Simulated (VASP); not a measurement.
# InAs (F-43m) in VASP: single point with B3LYP

Aim: the single point of InAs with B3LYP.

Everything below comes from runs of VASP 6.6.1. Logs are shortened: lines on timing, memory, paths and dates and some standing lists are left out, and cuts for length are marked.

## (1) The cell of the first run

It takes space group F-43m (No. 216, cubic). Conventional cell: a = 6.036 Å, b = 6.036 Å, c = 6.036 Å, α = 90.00°, β = 90.00°, γ = 90.00°. Within 3.4 Å of In (site symmetry -43m) lie 4 As at 2.61 Å. Within 3.4 Å of As (site symmetry -43m) lie 4 In at 2.61 Å.

## (2) Single point, B3LYP

File POSCAR:

```
InAs
1.0
    4.2680970000      0.0000000000      0.0000000000
    2.1340485000      3.6962804278      0.0000000000
    2.1340485000      1.2320934759      3.4848866076
In As
1 1
Direct
    0.0000000000      0.0000000000      0.0000000000
    0.2500000000      0.2500000000      0.2500000000
```

File INCAR.step1:

```
SYSTEM = InAs
  PREC = Accurate
  ENCUT = 400
  EDIFF = 1E-5
  ISMEAR = 0
  SIGMA = 0.01
  LREAL = .False.
  LASPH = .True.
  NELM = 120
  ALGO = Normal
  ISIF = 2
  LWAVE = .True.
  LCHARG = .False.
  GGA = PE
  NBANDS = 16
  GGA_COMPAT = .False.
```

File INCAR.step2:

```
SYSTEM = InAs
  PREC = Accurate
  ENCUT = 400
  EDIFF = 1E-6
  ISMEAR = 0
  SIGMA = 0.01
  LREAL = .False.
  LASPH = .True.
  NELM = 120
  ALGO = Normal
  ISIF = 2
  LWAVE = .False.
  LCHARG = .False.
  GGA = B3
  LHFCALC = .True.
  AEXX = 0.2
  AGGAX = 0.72
  AGGAC = 0.81
  ALDAC = 0.19
  PRECFOCK = Normal
  ISTART = 1
  NBANDS = 16
  GGA_COMPAT = .False.
```

File KPOINTS:

```
regular mesh
0
Gamma
  4 4 4
  0 0 0
```

Potentials or basis: VASP PAW PBE potentials, release 64 (In_d, As).

Launch:

```sh
$ cat potpaw_PBE.64/In_d/POTCAR potpaw_PBE.64/As/POTCAR > POTCAR
$ cp INCAR.step1 INCAR
$ mpirun -np 1 vasp_std > vasp.out
$ cp INCAR.step2 INCAR
$ mpirun -np 1 vasp_std > vasp.out
```

OUTCAR:

```text
SYSTEM = InAs
   PREC = Accurate
   ENCUT = 400
   EDIFF = 1E-6
   ISMEAR = 0
   LREAL = .False.
   LASPH = .True.
   NELM = 120
   ISIF = 2
   GGA = B3
   LHFCALC = .True.
   AEXX = 0.2
   PRECFOCK = Normal
   ISTART = 1

 ion  position               nearest neighbor table
   1  0.000  0.000  0.000-   2 2.61   2 2.61   2 2.61   2 2.61
   2  0.250  0.250  0.250-   1 2.61   1 2.61   1 2.61   1 2.61

  LATTYP: Found a face centered cubic cell.
 ALAT       =     6.0360006629

  Lattice vectors:

 A1 = (   4.2680970000,   0.0000000000,   0.0000000000)
 A2 = (   2.1340485000,   3.6962804278,   0.0000000000)
 A3 = (   2.1340485000,   1.2320934759,   3.4848866076)

Analysis of symmetry for initial positions (statically):
=====================================================================
 Subroutine PRICEL returns:
 Original cell was already a primitive cell.

 Routine SETGRP: Setting up the symmetry group for a
 face centered cubic supercell.

 Subroutine GETGRP returns: Found 24 space group operations
 (whereof 24 operations were pure point group operations)
 out of a pool of 48 trial point group operations.

The static configuration has the point symmetry T_d .

Analysis of symmetry for dynamics (positions and initial velocities):
=====================================================================
 Subroutine PRICEL returns:
 Original cell was already a primitive cell.

 Routine SETGRP: Setting up the symmetry group for a
 face centered cubic supercell.

 Subroutine GETGRP returns: Found 24 space group operations
 (whereof 24 operations were pure point group operations)
 out of a pool of 48 trial point group operations.

The dynamic configuration has the point symmetry T_d .

 Subroutine INISYM returns: Found 24 space group operations
 (whereof 24 operations are pure point group operations),
 and found     1 'primitive' translations

----------------------------------------------------------------------------------------

                                     Primitive cell

  volume of cell :      54.9779

  direct lattice vectors                    reciprocal lattice vectors
     4.268097000  0.000000000  0.000000000     0.234296456 -0.135271122 -0.095651128
     2.134048500  3.696280428  0.000000000     0.000000000  0.270542244 -0.095651128
     2.134048500  1.232093476  3.484886608     0.000000000  0.000000000  0.286953383

  length of vectors
     4.268097000  4.268097000  4.268097000     0.286953383  0.286953383  0.286953383

  position of ions in fractional coordinates (direct lattice)
     0.000000000  0.000000000  0.000000000
     0.250000000  0.250000000  0.250000000

  ion indices of the primitive-cell ions
   primitive index   ion index
                 1           1
                 2           2

----------------------------------------------------------------------------------------

 KPOINTS: regular mesh

Automatic generation of k-mesh.
 Grid dimensions read from file:
 generate k-points for:    4    4    4

 Generating k-lattice:

  Cartesian coordinates                     Fractional coordinates (reciprocal lattice)
     0.058574114 -0.033817780 -0.023912782     0.250000000  0.000000000  0.000000000
     0.000000000  0.067635561 -0.023912782     0.000000000  0.250000000  0.000000000
     0.000000000  0.000000000  0.071738346     0.000000000  0.000000000  0.250000000

  Length of vectors
     0.071738346  0.071738346  0.071738346

  Shift w.r.t. Gamma in fractional coordinates (k-lattice)
     0.000000000  0.000000000  0.000000000

 Subroutine IBZKPT returns following result:
 ===========================================

 Found      8 irreducible k-points:

 Following reciprocal coordinates:
            Coordinates               Weight
  0.000000  0.000000  0.000000      1.000000
  0.250000  0.000000 -0.000000      8.000000
  0.500000  0.000000 -0.000000      4.000000
  0.250000  0.250000  0.000000      6.000000
  0.500000  0.250000 -0.000000     24.000000
 -0.250000  0.250000  0.000000     12.000000
  0.500000  0.500000  0.000000      3.000000
 -0.250000  0.500000  0.250000      6.000000
   k-points           NKPTS =      8   k-points in BZ     NKDIM =     64   number of bands    NBANDS=     16
   number of dos      NEDOS =    301   number of ions     NIONS =      2
   total plane-waves  NPLWV =  21952
   dimension x,y,z NGX =    28 NGY =   28 NGZ =   28
   dimension x,y,z NGXF=    56 NGYF=   56 NGZF=   56
   ions per type =               1   1
   NGX,Y,Z   is equivalent  to a cutoff of  10.91, 10.91, 10.91 a.u.
   NGXF,Y,Z  is equivalent  to a cutoff of  21.81, 21.81, 21.81 a.u.
 SYSTEM =  InAs
   PREC   = accura    normal or accurate (medium, high low for compatibility)
   ISTART =      1    job   : 0-new  1-cont  2-samecut
   ICHARG =      0    charge: 1-file 2-atom 10-const
   ISPIN  =      1    spin polarized calculation?
   LNONCOLLINEAR =      F non collinear calculations
   LSORBIT =      F    spin-orbit coupling
   LASPH  =      T    aspherical Exc in radial PAW
   ENCUT  =  400.0 eV  29.40 Ry    5.42 a.u.   6.96  6.96  6.96*2*pi/ulx,y,z
   NELM   =    120;   NELMIN=  2; NELMDL=  0     # of ELM steps
   EDIFF  = 0.1E-05   stopping-criterion for ELM
   LREAL  =      F    real-space projection
   EDIFFG = 0.1E-04   stopping-criterion for IOM
   NSW    =      0    number of steps for IOM
   IBRION =     -1    ionic relax: 0-MD 1-quasi-New 2-CG
   NFREE  =      0    steps in history (QN), initial steepest desc. (CG)
   ISIF   =      2    stress and relaxation
   ISYM   =      3    0-nonsym 1-usesym 2-fastsym
   POTIM  = 0.5000    time-step for ionic-motion
   TEBEG  =    0.0;   TEEND  =   0.0 temperature during run
   PSTRESS=    0.0 pullay stress
   NELECT =      18.0000    total number of electrons
   NUPDOWN=      -1.0000    fix difference up-down
   EMIN   =  10.00;   EMAX   =-10.00  energy-range for DOS
   EFERMI =   0.00;   METHOD = LEGACY
   ISMEAR =     0;   SIGMA  =   0.01  broadening in eV -4-tet -1-fermi 0-gaus
   EFERMI_NEDOS =   21; number of points for ismear=-14 and -15
   IALGO  =     38    algorithm
   IMIX   =      1    mixing-type and parameters
     AMIX     =   0.40;   BMIX     =  1.00
     AMIX_MAG =   1.60;   BMIX_MAG =  1.00
  volume/ion in A,a.u.               =      27.49       185.50
  Fermi-wavevector in a.u.,A,eV,Ry     =   1.128331  2.132236 17.321986  1.273130
  Thomas-Fermi vector in A             =   2.265020
   LORBIT       =      0    0 simple, 1 ext, 2 COOP (PROOUT), +10 PAW based schemes
   GGA     = B3    functional components
   LHFCALC =     T    Hartree Fock is set to
   PRECFOCK=normal    Normal, Fast or Accurate (Low or Medium for compatibility)
   ENCUT4O =  -1.0   cutoff for four orbital integrals eV
   NKREDX  =     1    reduce k-point grid by
   NKREDY  =     1    reduce k-point grid by
   NKREDZ  =     1    reduce k-point grid by
   AEXX    =    0.2000 exact exchange contribution
   HFSCREEN=    0.0000 screening length (either q_TF or 0.3 A-1)
   HFSCREENC=   0.0000 screening length for correlation (either q_TF or 0.3 A-1)
   ENCUTFOCK=  -1.0 apply spherical cutoff to Coloumb kernel
   IVDW    =     0    specifies the selected vdW correction
   LEPSILON=     F    determine dielectric tensor
   LRPA    =     F    only Hartree local field effects (RPA)
 non-spin polarized calculation
 Gauss-broadening in eV      SIGMA  =   0.01
  energy-cutoff  :      400.00
  volume of cell :       54.98
 maximum number of plane-waves:      1008
  NGX = 24; NGY = 24; NGZ = 24

 number of electron      18.0000016 magnetization

 Free energy of the ion-electron system (eV)
  ---------------------------------------------------
  ext. energy  EPLUGINS =         0.00000000
  ---------------------------------------------------
  free energy    TOTEN  =        -8.39260713 eV

  energy without entropy =       -8.39260713  energy(sigma->0) =       -8.39260713

 E-fermi :   4.2778     XC(G=0):  -7.2270

 val. band max:        4.1973015751   @ k =   0.0000   0.0000   0.0000
 cond. band min:       5.0820892812   @ k =   0.0000   0.0000   0.0000
 fundamental gap:      0.8847877062
 Fermi energy:         4.2777853281

 k-point     1 :       0.0000    0.0000    0.0000
  band No.  band energies     occupation
      1     -11.7274      2.00000
      2     -11.7274      2.00000
      3     -11.7274      2.00000
      4     -11.5921      2.00000
      5     -11.5921      2.00000
      6      -8.7116      2.00000
[... 8 lines left out ...]
     15      15.3570      0.00000
     16      15.3570      0.00000

 k-point     2 :       0.2500    0.0000   -0.0000
  band No.  band energies     occupation
      1     -11.7874      2.00000
      2     -11.7086      2.00000
      3     -11.7086      2.00000
      4     -11.5912      2.00000
      5     -11.5912      2.00000
      6      -8.0645      2.00000
[... 8 lines left out ...]
     15      14.1947      0.00000
     16      14.1947      0.00000

 k-point     3 :       0.5000    0.0000   -0.0000
  band No.  band energies     occupation
      1     -11.8420      2.00000
      2     -11.6947      2.00000
      3     -11.6947      2.00000
      4     -11.5851      2.00000
      5     -11.5851      2.00000
      6      -7.1280      2.00000
[... 8 lines left out ...]
     15      16.5240      0.00000
     16      16.5240      0.00000

 k-point     4 :       0.2500    0.2500    0.0000
  band No.  band energies     occupation
      1     -11.8232      2.00000
      2     -11.6870      2.00000
      3     -11.6870      2.00000
      4     -11.6094      2.00000
      5     -11.5813      2.00000
      6      -7.8484      2.00000
[... 8 lines left out ...]
     15      16.0485      0.00000
     16      16.8466      0.00000

 k-point     5 :       0.5000    0.2500   -0.0000
  band No.  band energies     occupation
      1     -11.8659      2.00000
      2     -11.6762      2.00000
      3     -11.6681      2.00000
      4     -11.6080      2.00000
      5     -11.5797      2.00000
      6      -6.8774      2.00000
[... 8 lines left out ...]
     15      16.7850      0.00000
     16      17.3172      0.00000

 k-point     6 :      -0.2500    0.2500    0.0000
  band No.  band energies     occupation
      1     -11.8401      2.00000
      2     -11.6880      2.00000
      3     -11.6854      2.00000
      4     -11.5944      2.00000
      5     -11.5903      2.00000
      6      -7.2202      2.00000
[... 8 lines left out ...]
     15      15.4881      0.00000
     16      17.4038      0.00000

 k-point     7 :       0.5000    0.5000    0.0000
  band No.  band energies     occupation
      1     -11.9021      2.00000
      2     -11.6448      2.00000
      3     -11.6448      2.00000
      4     -11.6302      2.00000
      5     -11.5703      2.00000
      6      -6.5317      2.00000
[... 8 lines left out ...]
     15      17.2674      0.00000
     16      17.9915      0.00000

 k-point     8 :      -0.2500    0.5000    0.2500
  band No.  band energies     occupation
      1     -11.8781      2.00000
      2     -11.6764      2.00000
      3     -11.6510      2.00000
      4     -11.6084      2.00000
      5     -11.5842      2.00000
      6      -6.4797      2.00000
[... 8 lines left out ...]
     15      17.4791      0.00000
     16      17.5391      0.00000

------------------------ aborting loop because EDIFF is reached ----------------------------------------

  FORCE on cell =-STRESS in cart. coord.  units (eV):
  Direction    XX          YY          ZZ          XY          YZ          ZX
  --------------------------------------------------------------------------------------
  -------------------------------------------------------------------------------------
  Total        1.7416459      1.7416459      1.7416459     -0.0000000     -0.0000000      0.0000000
  in kB       50.7554406     50.7554406     50.7554406     -0.0000000     -0.0000000      0.0000000
  external PRESSURE =      50.7554406 kB  Pullay stress =       0.0000000 kB

 VOLUME and BASIS-vectors are now :
 -----------------------------------------------------------------------------
  energy-cutoff  :      400.00
  volume of cell :       54.98
      direct lattice vectors                 reciprocal lattice vectors
     4.268097000  0.000000000  0.000000000     0.234296456 -0.135271122 -0.095651128
     2.134048500  3.696280428  0.000000000     0.000000000  0.270542244 -0.095651128
     2.134048500  1.232093476  3.484886608     0.000000000  0.000000000  0.286953383

 POSITION                                       TOTAL-FORCE (eV/Angst)
 -----------------------------------------------------------------------------------
      0.00000      0.00000      0.00000        -0.000000      0.000000     -0.000000
      2.13405      1.23209      0.87122         0.000000     -0.000000      0.000000
 -----------------------------------------------------------------------------------
    total drift:                                0.000038      0.000030      0.000027

  FREE ENERGIE OF THE ION-ELECTRON SYSTEM (eV)
  ---------------------------------------------------
  free  energy   TOTEN  =        -8.3926071254 eV

  energy  without entropy=       -8.3926071254  energy(sigma->0) =       -8.39260713
```

Run time: 5.5 min. Hardware: 1 thread of Intel Xeon (Emerald Rapids), shared host; peak memory 0.16 GiB.

What came out:

```
Free energy            : -8.3926 eV
Pressure               : 5.1 GPa
Band gap on the k mesh : 0.88 eV
```

Levels at points of the mesh, in eV from the valence-band top:
| k point | band 7 | band 8 | band 9 | band 10 | band 11 | band 12 |
| --- | --- | --- | --- | --- | --- | --- |
| (0.00, 0.00, 0.00) | 0.00 | 0.00 | 0.00 | 0.88 | 5.10 | 5.10 |
| (0.50, 0.00, 0.00) | -6.24 | -1.07 | -1.07 | 2.07 | 5.93 | 5.93 |
| (0.50, 0.50, 0.00) | -6.33 | -2.51 | -2.51 | 2.68 | 3.23 | 10.76 |

Caveat: the k points lie up to 0.45 Å⁻¹ apart; the PAW data sets were made with another functional, which shifts forces and pressure a little; spin-orbit coupling is left out, which moves the levels of the heavy elements.
